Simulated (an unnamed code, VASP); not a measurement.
## Two plane-wave programs on KI

```
K I
1.0
     0.00000    3.54244    3.54244
     3.54244    0.00000    3.54244
     3.54244    3.54244    0.00000
K I
1 1
Cartesian
  0.0000 0.0000 0.0000
  3.5424 3.5424 3.5424
```

Alike in both runs: task single point; functional PBE; k mesh 4 × 4 × 4; occupations gaussian, width 0.1 eV; no spin polarisation.

```csv
,VASP,unnamed code
version,VASP 6.6.1,unnamed code
potentials or method,"VASP PAW PBE potentials, release 64 (K_sv, I)","scalar-relativistic, plane waves, PAW"
plane-wave cutoff (eV),500,420
valence electrons in the cell,16,26
```

VASP gave:

| Property | Result |
| --- | --- |
| gap on the k mesh at the Fermi level (eV) | 3.94 |
| least direct gap on the mesh (eV) | 3.94 |
| pressure (GPa) | 0.5 |

Q: Estimate the unnamed code's values.

A: gap on the k mesh at the Fermi level (eV): 3.95; least direct gap on the mesh (eV): 3.95; pressure (GPa): 0.5.

VASP's potentials hold 16 valence electrons a cell and the unnamed code's 26, so a difference there can come from the potentials and not from the codes.

Neither program's run includes spin-orbit coupling.

How long it took:

|  | VASP | unnamed code |
| --- | --- | --- |
| wall time | not given | 0.69 s |
| run on | 1 core | 1 thread |
| processor | Intel Xeon 8259CL | Intel Xeon 6975P-C (Granite Rapids) |
| launch command | `mpirun -np 1 vasp_std > vasp.out` | `dft run input.yaml --threads 1 --pin off --max-ram 2048MiB --backend cpu --events-out ev --progress --plain --runs-dir out` |

Each run was timed once on a shared host, so it is rough. A run may also have computed things that aren't shown. The unnamed code was a development build.
